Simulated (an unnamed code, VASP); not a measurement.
HgH: VASP beside the unnamed code

```xyz
4
Lattice="0.0000 3.5373 0.0000 3.5373 0.0000 0.0000 1.7687 1.7687 -5.2673" Properties=species:S:1:pos:R:3 pbc="T T T"
Hg    1.7687    1.7687   -4.0980
Hg    3.5373    3.5373   -1.1693
H     1.7687    1.7687   -1.8646
H     3.5373    3.5373   -3.4027
```

Alike in both runs: task single point; functional PBE; k mesh 10 × 10 × 10; no spin polarisation.

|  | VASP | unnamed code |
| --- | --- | --- |
| version | VASP 6.6.1 | unnamed code |
| potentials or method | VASP PAW PBE potentials, release 64 (Hg, H) | PAW plane waves |
| plane-wave cutoff (eV) | 520 | 420 |
| occupations | fermi-dirac, width 0.1 eV | fermi-dirac |
| valence electrons in the cell | 26 | 42 |

```tsv
	VASP	unnamed code	unnamed code less VASP
pressure (GPa)	6.6	5.9	-0.78
traceless stress, the component that is largest in VASP (GPa)	14.26	12.70	-1.555
rms of the force components (eV/Å)	2.675	2.517	-0.1572
```

Atom by atom the forces differ by 0.159 eV/Å (rms over components). VASP's potentials hold 26 valence electrons a cell and the unnamed code's 42, so a difference there can come from the potentials and not from the codes.

Neither program's run includes spin-orbit coupling.
